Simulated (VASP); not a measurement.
# Cu6Ru (Fm-3m) in VASP: a series of runs

Runs on Cu6Ru. Level: PBE. Tasks: single point.

All numbers are computed with VASP 6.6.1; they aren't measurements. Logs are shortened: lines on timing, memory, paths and dates and some standing lists are left out, and cuts for length are marked.

### 1 The cell of the first run

The structure is cubic, space group Fm-3m (No. 225). The conventional cell has a = 7.249 Å, b = 7.249 Å, c = 7.249 Å, α = 90.00°, β = 90.00°, γ = 90.00°. Within 3.4 Å of Cu (site symmetry mmm) lie 8 Cu at 2.56 Å and 2 Ru at 2.56 Å. Ru (site symmetry m-3m) has 12 Cu at 2.56 Å within 3.4 Å.

The cell was generated, and may not be a known phase.

### 2 Single point, PBE

INCAR reads:

```
SYSTEM = Cu6Ru
  ALGO = Normal
  EDIFF = 1E-6
  ENCUT = 600
  GGA = PE
  GGA_COMPAT = .False.
  ISIF = 2
  ISMEAR = 0
  LASPH = .True.
  LCHARG = .False.
  LREAL = .False.
  LWAVE = .False.
  NBANDS = 49
  NELM = 120
  PREC = Accurate
  SIGMA = 0.1
```

KPOINTS reads:

```
k-points
0
Gamma
  4 4 4
  0 0 0
```

POSCAR reads:

```
Cu6Ru
1.0
    0.0000000000      3.6246447200      3.6246447200
    3.6246447200      0.0000000000      3.6246447200
    3.6246447200      3.6246447200      0.0000000000
Cu Ru
6 1
Direct
    0.5000000000      0.0000000000      0.0000000000
    0.0000000000      0.5000000000      0.5000000000
    0.0000000000      0.5000000000      0.0000000000
    0.5000000000      0.0000000000      0.5000000000
    0.0000000000      0.0000000000      0.5000000000
    0.5000000000      0.5000000000      0.0000000000
    0.0000000000      0.0000000000      0.0000000000
```

Potentials or basis: VASP PAW PBE potentials, release 64 (Cu, Ru_pv).

Launch:

```bash
> cat potpaw_PBE.64/Cu/POTCAR potpaw_PBE.64/Ru_pv/POTCAR > POTCAR
> mpirun -np 1 vasp_std > vasp.out
```

OUTCAR:

```text
SYSTEM = Cu6Ru
   EDIFF = 1E-6
   ENCUT = 600
   GGA = PE
   ISIF = 2
   ISMEAR = 0
   LASPH = .True.
   LREAL = .False.
   NELM = 120
   PREC = Accurate

 ion  position               nearest neighbor table
   1  0.500  0.000  0.000-   4 2.56   6 2.56   7 2.56   4 2.56   5 2.56   3 2.56   6 2.56   3 2.56
                             5 2.56   7 2.56
   2  0.000  0.500  0.500-   3 2.56   5 2.56   3 2.56   6 2.56   7 2.56   4 2.56   5 2.56   7 2.56
                             4 2.56   6 2.56
   3  0.000  0.500  0.000-   2 2.56   6 2.56   7 2.56   2 2.56   5 2.56   1 2.56   5 2.56   7 2.56
                             1 2.56   6 2.56
   4  0.500  0.000  0.500-   1 2.56   5 2.56   1 2.56   6 2.56   7 2.56   2 2.56   6 2.56   2 2.56
                             5 2.56   7 2.56
   5  0.000  0.000  0.500-   2 2.56   4 2.56   7 2.56   1 2.56   3 2.56   7 2.56   2 2.56   3 2.56
                             1 2.56   4 2.56
   6  0.500  0.500  0.000-   1 2.56   3 2.56   2 2.56   4 2.56   1 2.56   4 2.56   7 2.56   2 2.56
                             3 2.56   7 2.56
   7  0.000  0.000  0.000-   1 2.56   3 2.56   5 2.56   2 2.56   4 2.56   5 2.56   2 2.56   3 2.56
                             6 2.56   1 2.56   4 2.56   6 2.56

  LATTYP: Found a face centered cubic cell.
 ALAT       =     7.2492894400

  Lattice vectors:

 A1 = (   0.0000000000,   3.6246447200,   3.6246447200)
 A2 = (   3.6246447200,   0.0000000000,   3.6246447200)
 A3 = (   3.6246447200,   3.6246447200,   0.0000000000)

Analysis of symmetry for initial positions (statically):
=====================================================================
 Subroutine PRICEL returns:
 Original cell was already a primitive cell.

 Routine SETGRP: Setting up the symmetry group for a
 face centered cubic supercell.

 Subroutine GETGRP returns: Found 48 space group operations
 (whereof 48 operations were pure point group operations)
 out of a pool of 48 trial point group operations.

The static configuration has the point symmetry O_h .

Analysis of symmetry for dynamics (positions and initial velocities):
=====================================================================
 Subroutine PRICEL returns:
 Original cell was already a primitive cell.

 Routine SETGRP: Setting up the symmetry group for a
 face centered cubic supercell.

 Subroutine GETGRP returns: Found 48 space group operations
 (whereof 48 operations were pure point group operations)
 out of a pool of 48 trial point group operations.

The dynamic configuration has the point symmetry O_h .

 Subroutine INISYM returns: Found 48 space group operations
 (whereof 48 operations are pure point group operations),
 and found     1 'primitive' translations

----------------------------------------------------------------------------------------

                                     Primitive cell

  volume of cell :      95.2415

  direct lattice vectors                    reciprocal lattice vectors
     0.000000000  3.624644720  3.624644720    -0.137944554  0.137944554  0.137944554
     3.624644720  0.000000000  3.624644720     0.137944554 -0.137944554  0.137944554
     3.624644720  3.624644720  0.000000000     0.137944554  0.137944554 -0.137944554

  length of vectors
     5.126021722  5.126021722  5.126021722     0.238926976  0.238926976  0.238926976

  position of ions in fractional coordinates (direct lattice)
     0.500000000  0.000000000  0.000000000
     0.000000000  0.500000000  0.500000000
     0.000000000  0.500000000  0.000000000
     0.500000000  0.000000000  0.500000000
     0.000000000  0.000000000  0.500000000
     0.500000000  0.500000000  0.000000000
     0.000000000  0.000000000  0.000000000

  ion indices of the primitive-cell ions
   primitive index   ion index
                 1           1
                 2           2
                 3           3
                 4           4
                 5           5
                 6           6
                 7           7

----------------------------------------------------------------------------------------

 KPOINTS: k-points

Automatic generation of k-mesh.
 Grid dimensions read from file:
 generate k-points for:    4    4    4

 Generating k-lattice:

  Cartesian coordinates                     Fractional coordinates (reciprocal lattice)
    -0.034486139  0.034486139  0.034486139     0.250000000  0.000000000  0.000000000
     0.034486139 -0.034486139  0.034486139     0.000000000  0.250000000  0.000000000
     0.034486139  0.034486139 -0.034486139     0.000000000  0.000000000  0.250000000

  Length of vectors
     0.059731744  0.059731744  0.059731744

  Shift w.r.t. Gamma in fractional coordinates (k-lattice)
     0.000000000  0.000000000  0.000000000

 Subroutine IBZKPT returns following result:
 ===========================================

 Found      8 irreducible k-points:

 Following reciprocal coordinates:
            Coordinates               Weight
  0.000000  0.000000  0.000000      1.000000
  0.250000  0.000000  0.000000      8.000000
  0.500000  0.000000  0.000000      4.000000
  0.250000  0.250000  0.000000      6.000000
  0.500000  0.250000  0.000000     24.000000
 -0.250000  0.250000  0.000000     12.000000
  0.500000  0.500000  0.000000      3.000000
 -0.250000  0.500000  0.250000      6.000000
   k-points           NKPTS =      8   k-points in BZ     NKDIM =      8   number of bands    NBANDS=     49
   number of dos      NEDOS =    301   number of ions     NIONS =      7
   total plane-waves  NPLWV =  74088
   dimension x,y,z NGX =    42 NGY =   42 NGZ =   42
   dimension x,y,z NGXF=    84 NGYF=   84 NGZF=   84
   ions per type =               6   1
   NGX,Y,Z   is equivalent  to a cutoff of  13.62, 13.62, 13.62 a.u.
   NGXF,Y,Z  is equivalent  to a cutoff of  27.24, 27.24, 27.24 a.u.
 SYSTEM =  Cu6Ru
   PREC   = accura    normal or accurate (medium, high low for compatibility)
   ISTART =      0    job   : 0-new  1-cont  2-samecut
   ICHARG =      2    charge: 1-file 2-atom 10-const
   ISPIN  =      1    spin polarized calculation?
   LNONCOLLINEAR =      F non collinear calculations
   LSORBIT =      F    spin-orbit coupling
   LASPH  =      T    aspherical Exc in radial PAW
   ENCUT  =  600.0 eV  44.10 Ry    6.64 a.u.  10.24 10.24 10.24*2*pi/ulx,y,z
   NELM   =    120;   NELMIN=  2; NELMDL= -5     # of ELM steps
   EDIFF  = 0.1E-05   stopping-criterion for ELM
   LREAL  =      F    real-space projection
   EDIFFG = 0.1E-04   stopping-criterion for IOM
   NSW    =      0    number of steps for IOM
   IBRION =     -1    ionic relax: 0-MD 1-quasi-New 2-CG
   NFREE  =      0    steps in history (QN), initial steepest desc. (CG)
   ISIF   =      2    stress and relaxation
   ISYM   =      2    0-nonsym 1-usesym 2-fastsym
   POTIM  = 0.5000    time-step for ionic-motion
   TEBEG  =    0.0;   TEEND  =   0.0 temperature during run
   PSTRESS=    0.0 pullay stress
   NELECT =      80.0000    total number of electrons
   NUPDOWN=      -1.0000    fix difference up-down
   EMIN   =  10.00;   EMAX   =-10.00  energy-range for DOS
   EFERMI =   0.00;   METHOD = LEGACY
   ISMEAR =     0;   SIGMA  =   0.10  broadening in eV -4-tet -1-fermi 0-gaus
   EFERMI_NEDOS =   21; number of points for ismear=-14 and -15
   IALGO  =     38    algorithm
   IMIX   =      4    mixing-type and parameters
     AMIX     =   0.40;   BMIX     =  1.00
     AMIX_MAG =   1.60;   BMIX_MAG =  1.00
  volume/ion in A,a.u.               =      13.61        91.82
  Fermi-wavevector in a.u.,A,eV,Ry     =   1.544647  2.918961 32.462628  2.385936
  Thomas-Fermi vector in A             =   2.650139
   LORBIT       =      0    0 simple, 1 ext, 2 COOP (PROOUT), +10 PAW based schemes
   GGA     = PE    functional components
   LHFCALC =     F    Hartree Fock is set to
   AEXX    =    0.0000 exact exchange contribution
   IVDW    =     0    specifies the selected vdW correction
   LEPSILON=     F    determine dielectric tensor
   LRPA    =     F    only Hartree local field effects (RPA)
 non-spin polarized calculation
 Gauss-broadening in eV      SIGMA  =   0.10
  energy-cutoff  :      600.00
  volume of cell :       95.24
 maximum number of plane-waves:      3218
 NGX is ok and might be reduce to    42

 number of electron      79.9999960 magnetization

 Free energy of the ion-electron system (eV)
  ---------------------------------------------------
  ext. energy  EPLUGINS =         0.00000000
  ---------------------------------------------------
  free energy    TOTEN  =       -29.42449976 eV

  energy without entropy =      -29.38615387  energy(sigma->0) =      -29.40532681

 E-fermi :   6.6629     XC(G=0): -12.1036

 val. band max:        6.5622510055   @ k =  -0.2500   0.2500   0.0000
 cond. band min:       6.6818551042   @ k =   0.2500   0.0000   0.0000
 fundamental gap:      0.1196040987
 Fermi energy:         6.6629383030

 k-point     1 :       0.0000    0.0000    0.0000
  band No.  band energies     occupation
      1     -35.1069      2.00000
      2     -35.1069      2.00000
      3     -35.1069      2.00000
      4      -1.5270      2.00000
      5       1.7034      2.00000
      6       1.7034      2.00000
[... 41 lines left out ...]
     48      11.9063      0.00000
     49      11.9063      0.00000

 k-point     2 :       0.2500    0.0000    0.0000
  band No.  band energies     occupation
      1     -35.1087      2.00000
      2     -35.1074      2.00000
      3     -35.1074      2.00000
      4      -0.9674      2.00000
      5       1.6625      2.00000
      6       1.9761      2.00000
[... 41 lines left out ...]
     48      12.4499      0.00000
     49      13.3515      0.00000

 k-point     3 :       0.5000    0.0000    0.0000
  band No.  band energies     occupation
      1     -35.1105      2.00000
      2     -35.1079      2.00000
      3     -35.1079      2.00000
      4       0.2394      2.00000
      5       0.8276      2.00000
      6       2.2694      2.00000
[... 41 lines left out ...]
     48      13.6824      0.00000
     49      15.2033      0.00000

 k-point     4 :       0.2500    0.2500    0.0000
  band No.  band energies     occupation
      1     -35.1087      2.00000
      2     -35.1078      2.00000
      3     -35.1078      2.00000
      4      -0.7786      2.00000
      5       1.9017      2.00000
      6       2.0516      2.00000
[... 41 lines left out ...]
     48      13.8018      0.00000
     49      13.8018      0.00000

 k-point     5 :       0.5000    0.2500    0.0000
  band No.  band energies     occupation
      1     -35.1101      2.00000
      2     -35.1087      2.00000
      3     -35.1083      2.00000
      4       0.3685      2.00000
      5       1.4509      2.00000
      6       2.2452      2.00000
[... 41 lines left out ...]
     48      14.1244      0.00000
     49      14.9478      0.00000

 k-point     6 :      -0.2500    0.2500    0.0000
  band No.  band energies     occupation
      1     -35.1096      2.00000
      2     -35.1087      2.00000
      3     -35.1079      2.00000
      4      -0.0961      2.00000
      5       1.6139      2.00000
      6       2.0599      2.00000
[... 41 lines left out ...]
     48      12.8694      0.00000
     49      14.1089      0.00000

 k-point     7 :       0.5000    0.5000    0.0000
  band No.  band energies     occupation
      1     -35.1106      2.00000
      2     -35.1088      2.00000
      3     -35.1088      2.00000
      4       0.8495      2.00000
      5       1.5238      2.00000
      6       2.2073      2.00000
[... 41 lines left out ...]
     48      14.8712      0.00000
     49      15.6495      0.00000

 k-point     8 :      -0.2500    0.5000    0.2500
  band No.  band energies     occupation
      1     -35.1097      2.00000
      2     -35.1097      2.00000
      3     -35.1088      2.00000
      4       1.3676      2.00000
      5       1.3676      2.00000
      6       1.8114      2.00000
[... 41 lines left out ...]
     48      15.6537      0.00000
     49      15.8351      0.00000

------------------------ aborting loop because EDIFF is reached ----------------------------------------

  FORCE on cell =-STRESS in cart. coord.  units (eV):
  Direction    XX          YY          ZZ          XY          YZ          ZX
  --------------------------------------------------------------------------------------
  -------------------------------------------------------------------------------------
  Total        0.5218249      0.5218249      0.5218249     -0.0000000      0.0000000      0.0000000
  in kB        8.7782724      8.7782724      8.7782724     -0.0000000      0.0000000      0.0000000
  external PRESSURE =       8.7782724 kB  Pullay stress =       0.0000000 kB

 VOLUME and BASIS-vectors are now :
 -----------------------------------------------------------------------------
  energy-cutoff  :      600.00
  volume of cell :       95.24
      direct lattice vectors                 reciprocal lattice vectors
     0.000000000  3.624644720  3.624644720    -0.137944554  0.137944554  0.137944554
     3.624644720  0.000000000  3.624644720     0.137944554 -0.137944554  0.137944554
     3.624644720  3.624644720  0.000000000     0.137944554  0.137944554 -0.137944554

 POSITION                                       TOTAL-FORCE (eV/Angst)
 -----------------------------------------------------------------------------------
      0.00000      1.81232      1.81232        -0.000000      0.000000      0.000000
      3.62464      1.81232      1.81232         0.000000      0.000000     -0.000000
      1.81232      0.00000      1.81232         0.000000     -0.000000     -0.000000
      1.81232      3.62464      1.81232         0.000000      0.000000     -0.000000
      1.81232      1.81232      0.00000        -0.000000     -0.000000     -0.000000
      1.81232      1.81232      3.62464        -0.000000     -0.000000      0.000000
      0.00000      0.00000      0.00000         0.000000     -0.000000     -0.000000
 -----------------------------------------------------------------------------------
    total drift:                               -0.000000     -0.000000      0.000000

  FREE ENERGIE OF THE ION-ELECTRON SYSTEM (eV)
  ---------------------------------------------------
  free  energy   TOTEN  =       -29.4244997634 eV

  energy  without entropy=      -29.3861538653  energy(sigma->0) =      -29.40532681
```

It took 73 s on 1 thread of Intel Xeon 8481C, shared host; peak memory 0.27 GiB.

Results:

| Property | Result |
| --- | --- |
| Free energy | -29.4245 eV |
| Pressure | 0.9 GPa |
| Band gap on the k mesh | zero (bands 40 and 41 overlap by 0.54 eV) |

Caveat: the k points lie up to 0.38 Å⁻¹ apart, too coarse for converged energies and pressures of a metal.

### 3 Single point, PBE

This run uses another cell than the first one, of 19.31 Å³/atom.

INCAR reads:

```
SYSTEM = Cu6Ru
PREC = Accurate ; ENCUT = 600
EDIFF = 1E-6 ; ISMEAR = 0
SIGMA = 0.2 ; LREAL = .FALSE.
LASPH = .TRUE. ; NELM = 120
ALGO = Normal ; ISIF = 2
LWAVE = .FALSE. ; LCHARG = .FALSE.
GGA = PE ; NBANDS = 49
GGA_COMPAT = .FALSE.
```

KPOINTS reads:

```
regular mesh
0
G
  4 4 4
  0 0 0
```

POSCAR reads:

```
Cu6Ru
1.0
    0.0000000000      4.0732881241      4.0732881241
    4.0732881241      0.0000000000      4.0732881241
    4.0732881241      4.0732881241      0.0000000000
Cu Ru
6 1
Direct
    0.2108448319      0.7891551681      0.7891551681
    0.7891551681      0.2108448319      0.2108448319
    0.7891551681      0.2108448319      0.7891551681
    0.2108448319      0.7891551681      0.2108448319
    0.7891551681      0.7891551681      0.2108448319
    0.2108448319      0.2108448319      0.7891551681
    0.5000000000      0.5000000000      0.5000000000
```

Potentials or basis: VASP PAW PBE potentials, release 64 (Cu, Ru_pv).

Launch:

```bash
> cat potpaw_PBE.64/Cu/POTCAR potpaw_PBE.64/Ru_pv/POTCAR > POTCAR
> mpirun -np 1 vasp_std > vasp.out
```

It took 2.5 min on 1 thread of Intel Xeon 8481C, shared host; peak memory 0.34 GiB.

Results (log left out):

- Free energy: -24.3809 eV
- Pressure: 0.6 GPa
- Largest force: 0.028 eV/Å
- Band gap on the k mesh: zero (bands 40 and 41 overlap by 0.31 eV)

Forces on the atoms (eV/Å):
```
Cu  -0.028  0.000  0.000
Cu   0.028  0.000  0.000
Cu   0.000 -0.028  0.000
Cu   0.000  0.028  0.000
Cu   0.000  0.000 -0.028
Cu   0.000  0.000  0.028
Ru   0.000  0.000  0.000
```

Levels at points of the mesh, in eV from the Fermi level:
```
           k point  band 37  band 38  band 39  band 40  band 41  band 42  band 43  band 44
(0.00, 0.00, 0.00)    -1.01    -0.97    -0.35    -0.35     1.50     1.50     1.50     2.94
(0.50, 0.00, 0.00)    -0.93    -0.63    -0.21    -0.21     0.94     1.36     1.36     2.19
(0.50, 0.50, 0.00)    -0.96    -0.84    -0.35    -0.21    -0.21     0.12     0.12     2.50
```

The gap in the log of VASP goes by the Fermi energy; the results here count the filled bands.